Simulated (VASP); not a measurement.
Input of a VASP 6.6.1 run:

Contents of INCAR:

```
SYSTEM = CdSb2O4
  ALGO = Normal
  EDIFF = 1E-6
  ENCUT = 600
  GGA = PE
  GGA_COMPAT = .False.
  ISIF = 2
  ISMEAR = 0
  LASPH = .True.
  LCHARG = .False.
  LREAL = .False.
  LWAVE = .False.
  NBANDS = 32
  NELM = 120
  PREC = Accurate
  SIGMA = 0.15
```

The input KPOINTS:

```
k-points
0
Gamma
  3 3 3
  0 0 0
```

The input POSCAR:

```
CdSb2O4
1.0
    0.0000000000      3.8825365498      3.8825365498
    3.8825365498      0.0000000000      3.8825365498
    3.8825365498      3.8825365498      0.0000000000
Cd Sb O
1 2 4
Direct
    0.0000000000      0.0000000000      0.0000000000
    0.5000000000      0.5000000000      0.5000000000
    0.2500000000      0.2500000000      0.2500000000
    0.8489546450      0.8489546450      0.8489546450
    0.8489546450      0.8489546450      0.4531360650
    0.8489546450      0.4531360650      0.8489546450
    0.4531360650      0.8489546450      0.8489546450
```

Potentials or basis: VASP PAW PBE potentials, release 64 (Cd, Sb, O).

Run with:

```sh
$ cat potpaw_PBE.64/Cd/POTCAR potpaw_PBE.64/Sb/POTCAR potpaw_PBE.64/O/POTCAR > POTCAR
$ mpirun -np 1 vasp_std > vasp.out
```

(1) What does it give for the pressure?

(2) Predict the largest force.

(3) Predict the band gap on the k mesh.

Results:

(1) 0.1 GPa.

(2) 0.241 eV/Å.

(3) zero (bands 23 and 24 overlap by 0.10 eV).

Caveat: the k points lie up to 0.47 Å⁻¹ apart; semilocal functionals underestimate gaps, and a narrow one can read as zero; spin-orbit coupling is left out, which moves the levels of the heavy elements.

The PBE single point behind this (7 atoms in its input) took 39 s on one MPI rank of Intel Xeon (Emerald Rapids). The host was shared with other jobs.
